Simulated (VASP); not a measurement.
# Ni (P6_3/mmc) in VASP: a series of runs

Ni is run at these levels: BLYP; tasks: single point.

All numbers are computed with VASP 6.6.1; they aren't measurements. Logs are shortened: lines on timing, memory, paths and dates and some standing lists are left out, and cuts for length are marked.

## (1) The cell of the first run

Symmetry: P6_3/mmc, No. 194, hexagonal system. Conventional cell: a = 2.459 Å, b = 2.459 Å, c = 8.057 Å, α = 90.00°, β = 90.00°, γ = 120.00°. Ni (site symmetry -3m) has 12 Ni at 2.46 Å within 3.2 Å. Ni (site symmetry -6m2) has 12 Ni at 2.46 Å within 3.2 Å.

This isn't the form of Ni at room conditions, which is fcc.

## (2) Single point, BLYP, collinear spin, ferromagnetic start (10.55 Å³/atom)

INCAR

```
SYSTEM = Ni
AGGAC = 1.0
AGGAX = 1.0
ALDAC = 0.0
ALDAX = 1.0
ALGO = Normal
EDIFF = 1E-7
ENCUT = 520
GGA = B5
ISIF = 2
ISMEAR = -1
ISPIN = 2
LASPH = .True.
LCHARG = .False.
LMAXMIX = 4
LORBIT = 11
LREAL = .False.
LWAVE = .False.
MAGMOM = 0.667 0.667 0.676 0.676
NBANDS = 32
NELM = 150
PREC = Accurate
SIGMA = 0.05
```

KPOINTS

```
k-points
0
Gamma
  16 16 5
  0 0 0
```

POSCAR

```
Ni
1.0
    2.4587938514      0.0000000000      0.0000000000
   -1.2293969257      2.1293779380      0.0000000000
    0.0000000000      0.0000000000      8.0568886715
Ni
4
Direct
    0.0000000000      0.0000000000      1.0000000000
    0.0000000000      0.0000000000      0.5000000000
    0.3333333333      0.6666666667      0.2500000000
    0.6666666667      0.3333333333      0.7500000000
```

Potentials or basis: VASP PAW PBE potentials, release 64 (Ni).

Command:

```
> cat potpaw_PBE.64/Ni/POTCAR > POTCAR
> mpirun -np 1 vasp_std > vasp.out
```

OUTCAR:

```text
SYSTEM = Ni
   EDIFF = 1E-7
   ENCUT = 520
   GGA = B5
   ISIF = 2
   ISMEAR = -1
   ISPIN = 2
   LASPH = .True.
   LORBIT = 11
   LREAL = .False.
   NELM = 150
   PREC = Accurate

 ion  position               nearest neighbor table
   1  0.000  0.000  0.000-   3 2.46   4 2.46   4 2.46   3 2.46   4 2.46   3 2.46
   2  0.000  0.000  0.500-   3 2.46   4 2.46   4 2.46   3 2.46   4 2.46   3 2.46
   3  0.333  0.667  0.250-   1 2.46   2 2.46   1 2.46   2 2.46   1 2.46   2 2.46
   4  0.667  0.333  0.750-   1 2.46   2 2.46   1 2.46   2 2.46   1 2.46   2 2.46

  LATTYP: Found a hexagonal cell.
 ALAT       =     2.4587938514
 C/A-ratio  =     3.2767646084

  Lattice vectors:

 A1 = (   2.4587938514,   0.0000000000,   0.0000000000)
 A2 = (  -1.2293969257,   2.1293779380,   0.0000000000)
 A3 = (   0.0000000000,   0.0000000000,   8.0568886715)

Analysis of symmetry for initial positions (statically):
=====================================================================
 Subroutine PRICEL returns:
 Original cell was already a primitive cell.

 Routine SETGRP: Setting up the symmetry group for a
 hexagonal supercell.

 Subroutine GETGRP returns: Found 24 space group operations
 (whereof 12 operations were pure point group operations)
 out of a pool of 24 trial point group operations.

The static configuration has the point symmetry D_3d.
 The point group associated with its full space group is D_6h.

Analysis of symmetry for dynamics (positions and initial velocities):
=====================================================================
 Subroutine PRICEL returns:
 Original cell was already a primitive cell.

 Routine SETGRP: Setting up the symmetry group for a
 hexagonal supercell.

 Subroutine GETGRP returns: Found 24 space group operations
 (whereof 12 operations were pure point group operations)
 out of a pool of 24 trial point group operations.

The dynamic configuration has the point symmetry D_3d.
 The point group associated with its full space group is D_6h.

Analysis of structural, dynamic, and magnetic symmetry:
=====================================================================
 Subroutine PRICEL returns:
 Original cell was already a primitive cell.

 Routine SETGRP: Setting up the symmetry group for a
 hexagonal supercell.

 Subroutine GETGRP returns: Found 24 space group operations
 (whereof 12 operations were pure point group operations)
 out of a pool of 24 trial point group operations.

The overall configuration has the point symmetry D_3d.
 The point group associated with its full space group is D_6h.

 Subroutine INISYM returns: Found 24 space group operations
 (whereof 12 operations are pure point group operations),
 and found     1 'primitive' translations

----------------------------------------------------------------------------------------

                                     Primitive cell

  volume of cell :      42.1835

  direct lattice vectors                    reciprocal lattice vectors
     2.458793851  0.000000000  0.000000000     0.406703474  0.234810360  0.000000000
    -1.229396926  2.129377938  0.000000000     0.000000000  0.469620720  0.000000000
     0.000000000  0.000000000  8.056888671     0.000000000  0.000000000  0.124117391

  length of vectors
     2.458793851  2.458793851  8.056888671     0.469620720  0.469620720  0.124117391

  position of ions in fractional coordinates (direct lattice)
     0.000000000  0.000000000  0.000000000
     0.000000000  0.000000000  0.500000000
     0.333333333  0.666666667  0.250000000
     0.666666667  0.333333333  0.750000000

  ion indices of the primitive-cell ions
   primitive index   ion index
                 1           1
                 2           2
                 3           3
                 4           4

----------------------------------------------------------------------------------------

 KPOINTS: k-points

Automatic generation of k-mesh.
 Grid dimensions read from file:
 generate k-points for:   16   16    5

 Generating k-lattice:

  Cartesian coordinates                     Fractional coordinates (reciprocal lattice)
     0.025418967  0.014675647  0.000000000     0.062500000  0.000000000  0.000000000
     0.000000000  0.029351295  0.000000000     0.000000000  0.062500000  0.000000000
     0.000000000  0.000000000  0.024823478     0.000000000  0.000000000  0.200000000

  Length of vectors
     0.029351295  0.029351295  0.024823478

  Shift w.r.t. Gamma in fractional coordinates (k-lattice)
     0.000000000  0.000000000  0.000000000

 Subroutine IBZKPT returns following result:
 ===========================================

 Found     90 irreducible k-points:

 Following reciprocal coordinates:
            Coordinates               Weight
  0.000000  0.000000  0.000000      1.000000
  0.062500  0.000000  0.000000      6.000000
  0.125000  0.000000  0.000000      6.000000
  0.187500 -0.000000  0.000000      6.000000
  0.250000  0.000000  0.000000      6.000000
  0.312500  0.000000  0.000000      6.000000
[... 16 lines left out ...]
  0.187500  0.187500  0.000000      6.000000
  0.250000  0.187500  0.000000     12.000000
 [... further k-points ...]
   k-points           NKPTS =     90   k-points in BZ     NKDIM =     90   number of bands    NBANDS=     32
   number of dos      NEDOS =    301   number of ions     NIONS =      4
   total plane-waves  NPLWV =  19440
   dimension x,y,z NGX =    18 NGY =   18 NGZ =   60
   dimension x,y,z NGXF=    36 NGYF=   36 NGZF=  120
   ions per type =               4
   NGX,Y,Z   is equivalent  to a cutoff of  12.17, 12.17, 12.38 a.u.
   NGXF,Y,Z  is equivalent  to a cutoff of  24.34, 24.34, 24.76 a.u.
 SYSTEM =  Ni
   PREC   = accura    normal or accurate (medium, high low for compatibility)
   ISTART =      0    job   : 0-new  1-cont  2-samecut
   ICHARG =      2    charge: 1-file 2-atom 10-const
   ISPIN  =      2    spin polarized calculation?
   LNONCOLLINEAR =      F non collinear calculations
   LSORBIT =      F    spin-orbit coupling
   LASPH  =      T    aspherical Exc in radial PAW
   ENCUT  =  520.0 eV  38.22 Ry    6.18 a.u.   4.57  4.57 14.98*2*pi/ulx,y,z
   NELM   =    150;   NELMIN=  2; NELMDL= -5     # of ELM steps
   EDIFF  = 0.1E-06   stopping-criterion for ELM
   LREAL  =      F    real-space projection
   EDIFFG = 0.1E-05   stopping-criterion for IOM
   NSW    =      0    number of steps for IOM
   IBRION =     -1    ionic relax: 0-MD 1-quasi-New 2-CG
   NFREE  =      0    steps in history (QN), initial steepest desc. (CG)
   ISIF   =      2    stress and relaxation
   ISYM   =      2    0-nonsym 1-usesym 2-fastsym
   POTIM  = 0.5000    time-step for ionic-motion
   TEBEG  =    0.0;   TEEND  =   0.0 temperature during run
   PSTRESS=    0.0 pullay stress
   NELECT =      40.0000    total number of electrons
   NUPDOWN=      -1.0000    fix difference up-down
   EMIN   =  10.00;   EMAX   =-10.00  energy-range for DOS
   EFERMI =   0.00;   METHOD = LEGACY
   ISMEAR =    -1;   SIGMA  =   0.05  broadening in eV -4-tet -1-fermi 0-gaus
   EFERMI_NEDOS =   21; number of points for ismear=-14 and -15
   IALGO  =     38    algorithm
   IMIX   =      4    mixing-type and parameters
     AMIX     =   0.40;   BMIX     =  1.00
     AMIX_MAG =   1.60;   BMIX_MAG =  1.00
  volume/ion in A,a.u.               =      10.55        71.17
  Fermi-wavevector in a.u.,A,eV,Ry     =   1.608351  3.039342 35.195441  2.586792
  Thomas-Fermi vector in A             =   2.704234
   LORBIT       =     11    0 simple, 1 ext, 2 COOP (PROOUT), +10 PAW based schemes
   GGA     = B5    functional components
   LHFCALC =     F    Hartree Fock is set to
   AEXX    =    0.0000 exact exchange contribution
   IVDW    =     0    specifies the selected vdW correction
   LEPSILON=     F    determine dielectric tensor
   LRPA    =     F    only Hartree local field effects (RPA)
 spin polarized calculation
  energy-cutoff  :      520.00
  volume of cell :       42.18
 maximum number of plane-waves:      1160
   NGX =  9   NGY =  9   NGZ = 29

 number of electron      39.9999983 magnetization       2.3161851

 Free energy of the ion-electron system (eV)
  ---------------------------------------------------
  ext. energy  EPLUGINS =         0.00000000
  ---------------------------------------------------
  free energy    TOTEN  =       -18.23257595 eV

  energy without entropy =      -18.17484215  energy(sigma->0) =      -18.20370905

 E-fermi :  10.2846     XC(G=0): -12.8438

 val. band max:       10.2817115281   @ k =   0.2500   0.1250   0.4000
 cond. band min:      10.2869700094   @ k =   0.1250   0.0625   0.4000
 fundamental gap:      0.0052584813
 Fermi energy:        10.2845534242

 spin component 1

 k-point     1 :       0.0000    0.0000    0.0000
  band No.  band energies     occupation
      1       1.2139      1.00000
      2       3.4723      1.00000
      3       3.4762      1.00000
      4       5.3365      1.00000
      5       7.4705      1.00000
      6       7.5431      1.00000
[... 24 lines left out ...]
     31      35.3572      0.00000
     32      35.3572      0.00000

 k-point     2 :       0.0625    0.0000    0.0000
  band No.  band energies     occupation
      1       1.3536      1.00000
      2       3.5949      1.00000
      3       3.5987      1.00000
      4       5.4250      1.00000
      5       7.3875      1.00000
      6       7.4997      1.00000
[... 24 lines left out ...]
     31      33.8170      0.00000
     32      34.7342      0.00000
[... 733 lines left out ...]
     31      24.8653      0.00000
     32      27.6606      0.00000

 k-point    24 :       0.2500    0.1875    0.0000
  band No.  band energies     occupation
      1       5.3492      1.00000
      2       5.9315      1.00000
      3       5.9425      1.00000
      4       6.5271      1.00000
      5       6.5565      1.00000
      6       6.8276      1.00000
[... 24 lines left out ...]
     31      23.9220      0.00000
     32      27.6686      0.00000

 [... further k-points ...]

 spin component 2

 k-point     1 :       0.0000    0.0000    0.0000
  band No.  band energies     occupation
      1       1.2071      1.00000
      2       3.4957      1.00000
      3       3.4970      1.00000
      4       5.7292      1.00000
      5       8.0836      1.00000
      6       8.0874      1.00000
[... 24 lines left out ...]
     31      35.4555      0.00000
     32      35.4555      0.00000

 k-point     2 :       0.0625    0.0000    0.0000
  band No.  band energies     occupation
      1       1.3470      1.00000
      2       3.6190      1.00000
      3       3.6203      1.00000
      4       5.8228      1.00000
      5       8.0066      1.00000
      6       8.0461      1.00000
[... 24 lines left out ...]
     31      33.9157      0.00000
     32      34.7686      0.00000
[... 733 lines left out ...]
     31      24.9894      0.00000
     32      27.7522      0.00000

 k-point    24 :       0.2500    0.1875    0.0000
  band No.  band energies     occupation
      1       5.4611      1.00000
      2       6.2071      1.00000
      3       6.2428      1.00000
      4       6.9274      1.00000
      5       7.0432      1.00000
      6       7.3039      1.00000
[... 24 lines left out ...]
     31      24.0598      0.00000
     32      27.7564      0.00000

 [... further k-points ...]

------------------------ aborting loop because EDIFF is reached ----------------------------------------

  FORCE on cell =-STRESS in cart. coord.  units (eV):
  Direction    XX          YY          ZZ          XY          YZ          ZX
  --------------------------------------------------------------------------------------
  -------------------------------------------------------------------------------------
  Total        4.4378344      4.4378344      4.6317726     -0.0000000      0.0000000      0.0000000
  in kB      168.5541478    168.5541478    175.9201468     -0.0000000      0.0000000      0.0000000
  external PRESSURE =     171.0094808 kB  Pullay stress =       0.0000000 kB

 VOLUME and BASIS-vectors are now :
 -----------------------------------------------------------------------------
  energy-cutoff  :      520.00
  volume of cell :       42.18
      direct lattice vectors                 reciprocal lattice vectors
     2.458793851  0.000000000  0.000000000     0.406703474  0.234810360  0.000000000
    -1.229396926  2.129377938  0.000000000     0.000000000  0.469620720  0.000000000
     0.000000000  0.000000000  8.056888671     0.000000000  0.000000000  0.124117391

 POSITION                                       TOTAL-FORCE (eV/Angst)
 -----------------------------------------------------------------------------------
      0.00000      0.00000      0.00000        -0.000000      0.000000      0.000000
      0.00000      0.00000      4.02844        -0.000000      0.000000      0.000000
     -0.00000      1.41959      2.01422         0.000000     -0.000000     -0.000000
      1.22940      0.70979      6.04267         0.000000      0.000000     -0.000000
 -----------------------------------------------------------------------------------
    total drift:                                0.000000     -0.000000      0.000000

  FREE ENERGIE OF THE ION-ELECTRON SYSTEM (eV)
  ---------------------------------------------------
  free  energy   TOTEN  =       -18.2325759528 eV

  energy  without entropy=      -18.1748421523  energy(sigma->0) =      -18.20370905

 total charge

# of ion       s       p       d       tot
------------------------------------------
    1        0.512   0.509   8.388   9.409
    2        0.512   0.509   8.388   9.409
    3        0.512   0.511   8.385   9.409
    4        0.512   0.511   8.385   9.409
--------------------------------------------------
tot          2.048   2.040  33.547  37.635

 magnetization (x)

# of ion       s       p       d       tot
------------------------------------------
    1       -0.006  -0.023   0.607   0.578
    2       -0.006  -0.023   0.607   0.578
    3       -0.006  -0.023   0.622   0.593
    4       -0.006  -0.023   0.622   0.593
--------------------------------------------------
tot         -0.024  -0.091   2.456   2.341
```

Run time: 2.2 min. Hardware: 1 thread of Intel Xeon 6975P-C (Granite Rapids), shared host; peak memory 0.27 GiB.

What came out:

- Free energy: -18.2326 eV
- Pressure: 17.1 GPa
- Net moment: 2.32 μB per cell
- Site moments: Ni +0.58, +0.59 (each value once) μB
- Valence electrons inside the program's atomic spheres: Ni 9.41

Stress tensor (GPa, compression positive):
```
16.86  0.00  0.00
 0.00 16.86  0.00
 0.00  0.00 17.59
```

Caveat: the cell stands under pressure; the PAW data sets were made with another functional, which shifts forces and pressure a little.

## (3) Single point, BLYP, collinear spin, ferromagnetic start (11.00 Å³/atom)

This run uses another cell than the first one, of 11.00 Å³/atom.

INCAR

```
AGGAC = 1.0
AGGAX = 1.0
ALDAC = 0.0
ALDAX = 1.0
ALGO = Normal
EDIFF = 1E-7
ENCUT = 520
GGA = B5
ISIF = 2
ISMEAR = -1
ISPIN = 2
LASPH = T
LCHARG = T
LELF = T
LMAXMIX = 4
LORBIT = 11
LREAL = F
LVHAR = T
LWAVE = F
MAGMOM = 0.667 0.667 0.676 0.676
NBANDS = 32
NELM = 150
PREC = Accurate
SIGMA = 0.05
```

KPOINTS

```
k-points
0
Gamma
  16 16 5
```

POSCAR

```
Ni
1.0
    2.4939242242      0.0000000000      0.0000000000
   -1.2469621121      2.1598017333      0.0000000000
    0.0000000000      0.0000000000      8.1720026336
Ni
4
Direct
    0.0000000000      0.0000000000      1.0000000000
    0.0000000000      0.0000000000      0.5000000000
    0.3333333333      0.6666666667      0.2500000000
    0.6666666667      0.3333333333      0.7500000000
```

Potentials or basis: VASP PAW PBE potentials, release 64 (Ni).

Command:

```
> cat potpaw_PBE.64/Ni/POTCAR > POTCAR
> mpirun -np 1 vasp_std > vasp.out
```

Run time: 2.3 min. Hardware: 1 thread of Intel Xeon 6975P-C (Granite Rapids), shared host; peak memory 0.3 GiB.

The run converged. Its results:

| Property | Result |
| --- | --- |
| Free energy | -18.3719 eV |
| Pressure | 7.5 GPa |
| Net moment | 2.35 μB per cell |
| Site moments | Ni +0.59, +0.60 (each value once) μB |
| Valence electrons inside the program's atomic spheres | Ni 9.33 |

Stress tensor (GPa, compression positive):
```
7.30 0.00 0.00
0.00 7.30 0.00
0.00 0.00 7.98
```

Levels at points of the mesh, in eV from the Fermi level:
Spin up:
```tsv
k point	band 18	band 19	band 20	band 21	band 22	band 23	band 24	band 25
(0.00, 0.00, 0.00)	-1.16	-1.16	-0.93	-0.93	-0.61	-0.61	-0.07	5.59
(0.50, 0.00, 0.00)	-0.47	-0.47	-0.45	0.43	1.50	2.38	2.93	6.47
```
Spin down:
```tsv
k point	band 16	band 17	band 18	band 19	band 20	band 21	band 22	band 23
(0.00, 0.00, 0.00)	-0.88	-0.88	-0.56	-0.56	-0.31	-0.31	-0.10	0.07
(0.50, 0.00, 0.00)	0.15	0.20	0.27	0.30	0.33	0.52	1.52	2.70
```

Caveat: the cell stands under pressure; the PAW data sets were made with another functional, which shifts forces and pressure a little.
